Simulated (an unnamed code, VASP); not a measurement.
**InGaAs2 in VASP and in the unnamed code**

```xyz
4
Lattice="4.1533 0.0000 0.0000 0.0000 4.1533 0.0000 0.0000 0.0000 5.9223" Properties=species:S:1:pos:R:3 pbc="T T T"
In    0.0000    0.0000    2.9612
Ga    2.0766    2.0766    0.0000
As    2.0766    0.0000    4.5595
As    0.0000    2.0766    1.3628
```

Alike in both runs: functional r2SCAN; k mesh 8 × 8 × 6; occupations gaussian, width 0.01 eV; no spin polarisation.

The unnamed code relaxed the structure, and its values are those at the end. VASP's run is a single point on that final structure, the one shown.

```csv
,VASP,unnamed code
version,VASP 6.6.1,unnamed code
potentials or method,"VASP PAW PBE potentials, release 64 (In_d, Ga_d, As), cutoff 520 eV","scalar-relativistic, plane waves, PAW"
valence electrons in the cell,36,56
```

The unnamed code gave:

```
gap on the k mesh at the Fermi level (eV) : 0.30
least direct gap on the mesh (eV)         : 0.30
pressure (GPa)                            : 0.0
```

Task: Which values does VASP return?

Result: gap on the k mesh at the Fermi level (eV): 0.28; least direct gap on the mesh (eV): 0.28; pressure (GPa): 0.0.

VASP's potentials were made for PBE, not for r2SCAN. VASP's potentials hold 36 valence electrons a cell and the unnamed code's 56, so a difference there can come from the potentials and not from the codes.

How long it took:

- unnamed code: 120 s of wall time on 2 threads of an Arm Neoverse V2, started by `dft run input.yaml --threads 2 --pin off --max-ram 5120MiB --backend cpu --events-out ev --progress --plain --runs-dir out`.

Each time is that of a single run on a shared host, so it is rough. The unnamed code's time covers its whole relaxation, of 5 steps. The unnamed code was a development build. These times show the scale of the cost.
